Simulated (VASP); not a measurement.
# LaLuF2 (C2/m) in VASP: single point with PBE

Aim: the single point of LaLuF2 with PBE.

All numbers are computed with VASP 6.6.1; they aren't measurements. Logs are shortened: lines on timing, memory, paths and dates and some standing lists are left out, and cuts for length are marked.

### 1 The cell of the first run

Symmetry: C2/m, No. 12, monoclinic system. The conventional cell has a = 6.365 Å, b = 3.331 Å, c = 7.283 Å, α = 90.00°, β = 101.93°, γ = 90.00°. Within 2.9 Å of La (site symmetry 2/m) lie 6 F at 2.22 to 2.57 Å. Lu (site symmetry 2/m) has 2 F at 2.40 Å within 3.2 Å. Within 3.0 Å of F (site symmetry m) lie 3 La at 2.22 to 2.57 Å and 1 Lu at 2.40 Å and 1 F at 2.94 Å.

The cell was generated, and may not be a known phase.

### 2 Single point, PBE

File INCAR:

```
PREC = Accurate
ENCUT = 520
EDIFF = 1E-6
ISMEAR = 0
SIGMA = 0.1
LREAL = F
LASPH = T
NELM = 60
ALGO = Normal
ISIF = 2
LWAVE = F
LCHARG = T
GGA = PE
LELF = T
LVHAR = T
NBANDS = 33
```

File KPOINTS:

```
regular mesh
0
Gamma
  6 6 4
```

File POSCAR:

```
LaLuF2
1.0
    3.1825330500     -1.6653481600      0.0000000000
    3.1825330500      1.6653481600      0.0000000000
   -1.5057914000      0.0000000000      7.1261198900
La Lu F
1 1 2
Direct
    0.5000000000      0.5000000000      0.5000000000
    0.0000000000      0.0000000000      0.0000000000
    0.1009910600      0.1009910600      0.3356169500
    0.8990089400      0.8990089400      0.6643830500
```

Potentials or basis: VASP PAW PBE potentials, release 64 (La, Lu, F).

The run is started by

```bash
$ cat potpaw_PBE.64/La/POTCAR potpaw_PBE.64/Lu/POTCAR potpaw_PBE.64/F/POTCAR > POTCAR
$ mpirun -np 1 vasp_std > vasp.out
```

OUTCAR:

```text
PREC = Accurate
   ENCUT = 520
   EDIFF = 1E-6
   ISMEAR = 0
   LREAL = F
   LASPH = T
   NELM = 60
   ISIF = 2
   GGA = PE

 ion  position               nearest neighbor table
   1  0.500  0.500  0.500-   3 2.22   3 2.22   4 2.22   4 2.22   3 2.57   4 2.57
   2  0.000  0.000  0.000-   3 2.40   4 2.40
   3  0.101  0.101  0.336-   1 2.22   1 2.22   2 2.40   1 2.57
   4  0.899  0.899  0.664-   1 2.22   1 2.22   2 2.40   1 2.57

  LATTYP: Found a base centered monoclinic cell.
 ALAT       =     6.3650661000
 B/A-ratio  =     0.5232775697
 C/A-ratio  =     1.1442888120
 COS(beta)  =    -0.2067408239

  Lattice vectors:

 A1 = (   3.1825330500,  -1.6653481600,   0.0000000000)
 A2 = (   3.1825330500,   1.6653481600,   0.0000000000)
 A3 = (  -1.5057914000,   0.0000000000,   7.1261198900)

Analysis of symmetry for initial positions (statically):
=====================================================================
 Subroutine PRICEL returns:
 Original cell was already a primitive cell.

 Routine SETGRP: Setting up the symmetry group for a
 base centered monoclinic supercell.

 Subroutine GETGRP returns: Found  4 space group operations
 (whereof  4 operations were pure point group operations)
 out of a pool of  4 trial point group operations.

The static configuration has the point symmetry C_2h.

Analysis of symmetry for dynamics (positions and initial velocities):
=====================================================================
 Subroutine PRICEL returns:
 Original cell was already a primitive cell.

 Routine SETGRP: Setting up the symmetry group for a
 base centered monoclinic supercell.

 Subroutine GETGRP returns: Found  4 space group operations
 (whereof  4 operations were pure point group operations)
 out of a pool of  4 trial point group operations.

The dynamic configuration has the point symmetry C_2h.

 Subroutine INISYM returns: Found  4 space group operations
 (whereof  4 operations are pure point group operations),
 and found     1 'primitive' translations

----------------------------------------------------------------------------------------

                                     Primitive cell

  volume of cell :      75.5372

  direct lattice vectors                    reciprocal lattice vectors
     3.182533050 -1.665348160  0.000000000     0.157107559 -0.300237519  0.033197759
     3.182533050  1.665348160  0.000000000     0.157107559  0.300237519  0.033197759
    -1.505791400  0.000000000  7.126119890     0.000000000  0.000000000  0.140328821

  length of vectors
     3.591921646  3.591921646  7.283473926     0.340481195  0.340481195  0.140328821

  position of ions in fractional coordinates (direct lattice)
     0.500000000  0.500000000  0.500000000
     0.000000000  0.000000000  0.000000000
     0.100991060  0.100991060  0.335616950
     0.899008940  0.899008940  0.664383050

  ion indices of the primitive-cell ions
   primitive index   ion index
                 1           1
                 2           2
                 3           3
                 4           4

----------------------------------------------------------------------------------------

 KPOINTS: regular mesh

Automatic generation of k-mesh.
 Grid dimensions read from file:
 generate k-points for:    6    6    4

 Generating k-lattice:

  Cartesian coordinates                     Fractional coordinates (reciprocal lattice)
     0.026184593 -0.050039587  0.005532960     0.166666667 -0.000000000  0.000000000
     0.026184593  0.050039587  0.005532960    -0.000000000  0.166666667  0.000000000
     0.000000000  0.000000000  0.035082205     0.000000000  0.000000000  0.250000000

  Length of vectors
     0.056746866  0.056746866  0.035082205

  Shift w.r.t. Gamma in fractional coordinates (k-lattice)
     0.000000000  0.000000000  0.000000000

 Subroutine IBZKPT returns following result:
 ===========================================

 Found     47 irreducible k-points:

 Following reciprocal coordinates:
            Coordinates               Weight
  0.000000  0.000000  0.000000      1.000000
  0.166667  0.000000 -0.000000      4.000000
  0.333333  0.000000  0.000000      4.000000
  0.500000  0.000000 -0.000000      2.000000
  0.166667  0.166667 -0.000000      2.000000
  0.333333  0.166667 -0.000000      4.000000
[... 16 lines left out ...]
 -0.333333  0.166667  0.250000      4.000000
 -0.166667  0.166667  0.250000      4.000000
 [... further k-points ...]
   k-points           NKPTS =     47   k-points in BZ     NKDIM =     47   number of bands    NBANDS=     33
   number of dos      NEDOS =    301   number of ions     NIONS =      4
   total plane-waves  NPLWV =  42336
   dimension x,y,z NGX =    28 NGY =   28 NGZ =   54
   dimension x,y,z NGXF=    56 NGYF=   56 NGZF=  108
   ions per type =               1   1   2
   NGX,Y,Z   is equivalent  to a cutoff of  12.96, 12.96, 12.33 a.u.
   NGXF,Y,Z  is equivalent  to a cutoff of  25.92, 25.92, 24.65 a.u.
 SYSTEM =  unknown system
   PREC   = accura    normal or accurate (medium, high low for compatibility)
   ISTART =      0    job   : 0-new  1-cont  2-samecut
   ICHARG =      2    charge: 1-file 2-atom 10-const
   ISPIN  =      1    spin polarized calculation?
   LNONCOLLINEAR =      F non collinear calculations
   LSORBIT =      F    spin-orbit coupling
   LASPH  =      T    aspherical Exc in radial PAW
   ENCUT  =  520.0 eV  38.22 Ry    6.18 a.u.   6.68  6.68 13.54*2*pi/ulx,y,z
   NELM   =     60;   NELMIN=  2; NELMDL= -5     # of ELM steps
   EDIFF  = 0.1E-05   stopping-criterion for ELM
   LREAL  =      F    real-space projection
   EDIFFG = 0.1E-04   stopping-criterion for IOM
   NSW    =      0    number of steps for IOM
   IBRION =     -1    ionic relax: 0-MD 1-quasi-New 2-CG
   NFREE  =      0    steps in history (QN), initial steepest desc. (CG)
   ISIF   =      2    stress and relaxation
   ISYM   =      2    0-nonsym 1-usesym 2-fastsym
   POTIM  = 0.5000    time-step for ionic-motion
   TEBEG  =    0.0;   TEEND  =   0.0 temperature during run
   PSTRESS=    0.0 pullay stress
   NELECT =      50.0000    total number of electrons
   NUPDOWN=      -1.0000    fix difference up-down
   EMIN   =  10.00;   EMAX   =-10.00  energy-range for DOS
   EFERMI =   0.00;   METHOD = LEGACY
   ISMEAR =     0;   SIGMA  =   0.10  broadening in eV -4-tet -1-fermi 0-gaus
   EFERMI_NEDOS =   21; number of points for ismear=-14 and -15
   IALGO  =     38    algorithm
   IMIX   =      4    mixing-type and parameters
     AMIX     =   0.40;   BMIX     =  1.00
     AMIX_MAG =   1.60;   BMIX_MAG =  1.00
  volume/ion in A,a.u.               =      18.88       127.44
  Fermi-wavevector in a.u.,A,eV,Ry     =   1.426739  2.696145 27.695796  2.035584
  Thomas-Fermi vector in A             =   2.546983
   LORBIT       =      0    0 simple, 1 ext, 2 COOP (PROOUT), +10 PAW based schemes
   GGA     = PE    functional components
   LHFCALC =     F    Hartree Fock is set to
   AEXX    =    0.0000 exact exchange contribution
   IVDW    =     0    specifies the selected vdW correction
   LEPSILON=     F    determine dielectric tensor
   LRPA    =     F    only Hartree local field effects (RPA)
 non-spin polarized calculation
 Gauss-broadening in eV      SIGMA  =   0.10
  energy-cutoff  :      520.00
  volume of cell :       75.54
 maximum number of plane-waves:      2047
   NGX = 13   NGY = 13   NGZ = 27

 number of electron      50.0000007 magnetization

 Free energy of the ion-electron system (eV)
  ---------------------------------------------------
  ext. energy  EPLUGINS =         0.00000000
  ---------------------------------------------------
  free energy    TOTEN  =       -20.56413329 eV

  energy without entropy =      -20.53037017  energy(sigma->0) =      -20.54725173

 E-fermi :   6.7443     XC(G=0): -10.4363

 val. band max:        6.7360280224   @ k =  -0.3333   0.1667   0.2500
 cond. band min:       6.7474444384   @ k =  -0.3333  -0.0000   0.2500
 fundamental gap:      0.0114164161
 Fermi energy:         6.7442647533

 k-point     1 :       0.0000    0.0000    0.0000
  band No.  band energies     occupation
      1     -50.1930      2.00000
      2     -27.3035      2.00000
      3     -21.6642      2.00000
      4     -20.6358      2.00000
      5     -20.5679      2.00000
      6     -20.4505      2.00000
[... 25 lines left out ...]
     32       8.9224      0.00000
     33       8.9925      0.00000

 k-point     2 :       0.1667    0.0000   -0.0000
  band No.  band energies     occupation
      1     -50.1877      2.00000
      2     -27.1293      2.00000
      3     -21.6220      2.00000
      4     -20.6825      2.00000
      5     -20.6424      2.00000
      6     -20.4256      2.00000
[... 25 lines left out ...]
     32       8.8885      0.00000
     33       9.0509      0.00000

 k-point     3 :       0.3333    0.0000    0.0000
  band No.  band energies     occupation
      1     -50.1772      2.00000
      2     -26.7310      2.00000
      3     -21.5379      2.00000
      4     -20.9833      2.00000
      5     -20.8759      2.00000
      6     -20.6848      2.00000
[... 25 lines left out ...]
     32       8.9759      0.00000
     33       9.0509      0.00000

 k-point     4 :       0.5000    0.0000   -0.0000
  band No.  band energies     occupation
      1     -50.1719      2.00000
      2     -26.4971      2.00000
      3     -21.4930      2.00000
      4     -21.3450      2.00000
      5     -20.9726      2.00000
      6     -20.7031      2.00000
[... 25 lines left out ...]
     32       9.0254      0.00000
     33       9.0760      0.00000

 k-point     5 :       0.1667    0.1667   -0.0000
  band No.  band energies     occupation
      1     -50.1903      2.00000
      2     -27.2049      2.00000
      3     -21.6546      2.00000
      4     -20.7017      2.00000
      5     -20.5797      2.00000
      6     -20.4594      2.00000
[... 604 lines left out ...]
 k-point    22 :       0.5000    0.1667    0.2500
  band No.  band energies     occupation
      1     -50.1745      2.00000
      2     -26.6041      2.00000
      3     -21.5634      2.00000
      4     -21.0310      2.00000
      5     -20.8940      2.00000
      6     -20.7428      2.00000
[... 25 lines left out ...]
     32       8.9069      0.00000
     33       8.9290      0.00000

 k-point    23 :      -0.3333    0.1667    0.2500
  band No.  band energies     occupation
      1     -50.1719      2.00000
      2     -26.4983      2.00000
      3     -21.6536      2.00000
      4     -21.0628      2.00000
      5     -20.9559      2.00000
      6     -20.7209      2.00000
[... 25 lines left out ...]
     32       8.9616      0.00000
     33       9.0789      0.00000

 k-point    24 :      -0.1667    0.1667    0.2500
  band No.  band energies     occupation
      1     -50.1786      2.00000
      2     -26.7931      2.00000
      3     -21.5288      2.00000
      4     -20.9052      2.00000
      5     -20.8500      2.00000
      6     -20.6720      2.00000
[... 25 lines left out ...]
     32       8.9374      0.00000
     33       8.9948      0.00000

 [... further k-points ...]
[... 5 lines left out ...]
  --------------------------------------------------------------------------------------
  -------------------------------------------------------------------------------------
  Total        6.7166335     16.9085951      4.8758837      0.0000000      0.0000000     -4.2604850
  in kB      142.4626926    358.6385944    103.4195952      0.0000000      0.0000000    -90.3667244
  external PRESSURE =     201.5069607 kB  Pullay stress =       0.0000000 kB

 VOLUME and BASIS-vectors are now :
 -----------------------------------------------------------------------------
  energy-cutoff  :      520.00
  volume of cell :       75.54
      direct lattice vectors                 reciprocal lattice vectors
     3.182533050 -1.665348160  0.000000000     0.157107559 -0.300237519  0.033197759
     3.182533050  1.665348160  0.000000000     0.157107559  0.300237519  0.033197759
    -1.505791400  0.000000000  7.126119890     0.000000000  0.000000000  0.140328821

 POSITION                                       TOTAL-FORCE (eV/Angst)
 -----------------------------------------------------------------------------------
      2.42964      0.00000      3.56306        -0.000000     -0.000000      0.000000
      0.00000      0.00000      0.00000        -0.000000      0.000000      0.000000
      0.13745      0.00000      2.39165         1.545137      0.000000     -2.368668
      4.72183      0.00000      4.73447        -1.545137      0.000000      2.368668
 -----------------------------------------------------------------------------------
    total drift:                               -0.000000     -0.000000      0.000000

  FREE ENERGIE OF THE ION-ELECTRON SYSTEM (eV)
  ---------------------------------------------------
  free  energy   TOTEN  =       -20.5641332905 eV

  energy  without entropy=      -20.5303701738  energy(sigma->0) =      -20.54725173
```

Run time: 2.9 min. Hardware: 1 thread of AMD EPYC 7R13 (Zen 3), shared host; peak memory 0.26 GiB.

Results:

| Property | Result |
| --- | --- |
| Free energy | -20.5641 eV |
| Pressure | 20.2 GPa |
| Largest force | 2.828 eV/Å |
| Band gap on the k mesh | zero (bands 25 and 26 overlap by 0.78 eV) |

Forces on the atoms (eV/Å):
```
La   0.000  0.000  0.000
Lu   0.000  0.000  0.000
F    1.545  0.000 -2.369
F   -1.545  0.000  2.369
```

Stress tensor (GPa, compression positive):
```
14.25  0.00 -9.04
 0.00 35.86  0.00
-9.04  0.00 10.34
```

Caveat: the stress differs along the axes, from 10 to 36 GPa; spin-orbit coupling is left out, which moves the levels of the heavy elements; forces of over 1 eV/Å act on the atoms, so gaps and moduli don't describe the material at rest.
